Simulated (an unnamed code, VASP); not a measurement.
# Ge2Sb2Te5: VASP beside the unnamed code

INCAR

```
SYSTEM = Ge2Sb2Te5
PREC = Accurate ; ENCUT = 520
EDIFF = 1E-6 ; ISMEAR = 0
SIGMA = 0.15 ; LREAL = .False.
LASPH = .True. ; NELM = 100
ALGO = Normal ; ISIF = 2
LWAVE = .False. ; LCHARG = .True.
GGA = PE ; LELF = .True.
LVHAR = .True. ; NBANDS = 44
```

Contents of KPOINTS:

```
Automatic mesh
0
Gamma
  11 11 3
  0 0 0
```

The input POSCAR:

```
Ge2Sb2Te5
1.0
   -4.2638280272      0.0000000000      0.0000000000
   -2.1319140136     -3.6925833890      0.0000000000
    0.0000000000      0.0000000000     18.5657398959
Ge Sb Te
2 2 5
Direct
    0.0000000000      0.0000000000      0.8096730973
    1.0000000000      1.0000000000      0.1633955763
    0.3333333333      0.3333333333      0.5957717430
    0.6666666667      0.6666666667      0.3772969307
    1.0000000000      1.0000000000      0.4865343368
    0.3333333333      0.3333333333      0.2832313044
    0.6666666667      0.6666666667      0.6898373692
    0.3333333333      0.3333333333      0.8858856257
    0.6666666667      0.6666666667      0.0871830479
```

Input for the unnamed code:

```yaml
crystal:
  lattice:
    - [-4.2638280272, 0.0, 0.0]
    - [-2.1319140136, -3.692583389, 0.0]
    - [0.0, 0.0, 18.5657398959]
  atoms:
    - { symbol: Ge, position: [0.0, 0.0, 0.8096730973] }
    - { symbol: Ge, position: [1.0, 1.0, 0.1633955763] }
    - { symbol: Sb, position: [0.3333333333, 0.3333333333, 0.595771743] }
    - { symbol: Sb, position: [0.6666666667, 0.6666666667, 0.3772969307] }
    - { symbol: Te, position: [1.0, 1.0, 0.4865343368] }
    - { symbol: Te, position: [0.3333333333, 0.3333333333, 0.2832313044] }
    - { symbol: Te, position: [0.6666666667, 0.6666666667, 0.6898373692] }
    - { symbol: Te, position: [0.3333333333, 0.3333333333, 0.8858856257] }
    - { symbol: Te, position: [0.6666666667, 0.6666666667, 0.0871830479] }
basis:
  ecutwfc: 420
kpoints:
  mp_grid: { grid: [11, 11, 3] }
hamiltonian:
  xc: pbe
scf:
  occupations: { method: gaussian, width: 0.15 }
output:
  forces: true
  stress: true
  eigenvalues: true
  write_density: true
  write_potential: true
  elf: true
  volumetric_format: npy
```

Alike in both runs: task single point; functional PBE; k mesh 11 × 11 × 3; occupations gaussian, width 0.15 eV; no spin polarisation.

```csv
,VASP,unnamed code
version,VASP 6.6.1,unnamed code
potentials or method,"VASP PAW PBE potentials, release 64 (Ge_d, Sb, Te)","scalar-relativistic, plane waves, PAW"
plane-wave cutoff (eV),520,420
valence electrons in the cell,68,138
```

|  | VASP | unnamed code | unnamed code less VASP |
| --- | --- | --- | --- |
| gap on the k mesh at the Fermi level (eV) | none | none | - |
| pressure (GPa) | -0.1 | -0.1 | -0.01 |
| traceless stress, the component that is largest in VASP (GPa) | 0.10 | 0.10 | 0.000 |
| rms of the force components (eV/Å) | 0.008 | 0.005 | -0.0027 |

Atom by atom the forces differ by 0.008 eV/Å (rms over components). A gap of «none» marks a metal or a gap that the smearing closes. VASP's potentials hold 68 valence electrons a cell and the unnamed code's 138, so a difference there can come from the potentials and not from the codes.

Spin-orbit coupling is off throughout.

Cost of the runs:

- unnamed code: 36 s of wall time on 2 threads of an Arm Neoverse V2, started by `dft run input.yaml --threads 2 --pin off --max-ram 5120MiB --backend cpu --events-out ev --progress --plain --runs-dir out`.

Each time is that of a single run on a shared host, so it is rough. A time includes anything else that the run computed. The unnamed code was a development build. These times show the scale of the cost.
